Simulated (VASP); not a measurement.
Write the native input for VASP 6.6.1 that does the following.

```yaml
Task: single point
Functional: PBE
Potentials_or_basis: VASP PAW PBE potentials, release 64 (Hf_pv, Nb_sv)
Cutoff: 520 eV
k_mesh: 4 × 4 × 4
Occupations: gaussian, width 0.1 eV
Spin: no spin polarisation
Dipole_correction: no
Further_INCAR_settings: ALGO = Fast; EDIFF = 1e-06; NBANDS = 42
```

The structure of Hf2Nb lies in POSCAR:

```
Hf2Nb
1.0
    0.0000000000      3.8137804407      3.8137804407
    3.8137804407      0.0000000000      3.8137804407
    3.8137804407      3.8137804407      0.0000000000
Hf Nb
4 2
Direct
    0.6250000000      0.6250000000      0.6250000000
    0.1250000000      0.6250000000      0.6250000000
    0.6250000000      0.6250000000      0.1250000000
    0.6250000000      0.1250000000      0.6250000000
    0.0000000000      0.0000000000      0.0000000000
    0.2500000000      0.2500000000      0.2500000000
```

These files were run (other wordings do the same):

INCAR

```
ALGO     = Fast           # electronic algorithm
EDIFF    = 1E-6           # SCF threshold, eV
ENCUT    = 520            # plane-wave cutoff, eV
GGA      = PE             # functional
ISIF     = 2              # what is computed and relaxed
ISMEAR   = 0              # smearing method
LASPH    = True           # aspherical terms in the spheres
LCHARG   = False          # write CHGCAR
LREAL    = False          # projectors in reciprocal space
LWAVE    = False          # write WAVECAR
NBANDS   = 42             # bands
NELM     = 60             # most SCF steps
PREC     = Accurate       # precision mode
SIGMA    = 0.1            # smearing width, eV
```

KPOINTS

```
k-points
0
Gamma
  4 4 4
```

Potentials or basis: VASP PAW PBE potentials, release 64 (Hf_pv, Nb_sv).

Run with:

```console
$ cat potpaw_PBE.64/Hf_pv/POTCAR potpaw_PBE.64/Nb_sv/POTCAR > POTCAR
$ mpirun -np 1 vasp_std > vasp.out
```

Results of the run:

```yaml
Pressure: 20.3 GPa
Band_gap_on_the_k_mesh: zero (bands 33 and 34 overlap by 0.74 eV)
```

Caveat: the cell stands under pressure; spin-orbit coupling is left out, which moves the levels of the heavy elements.

Run time: 120 s on 1 thread of Intel(R) Xeon(R) 6975P-C (Granite Rapids), on a shared host, peak memory 0.25 GiB.
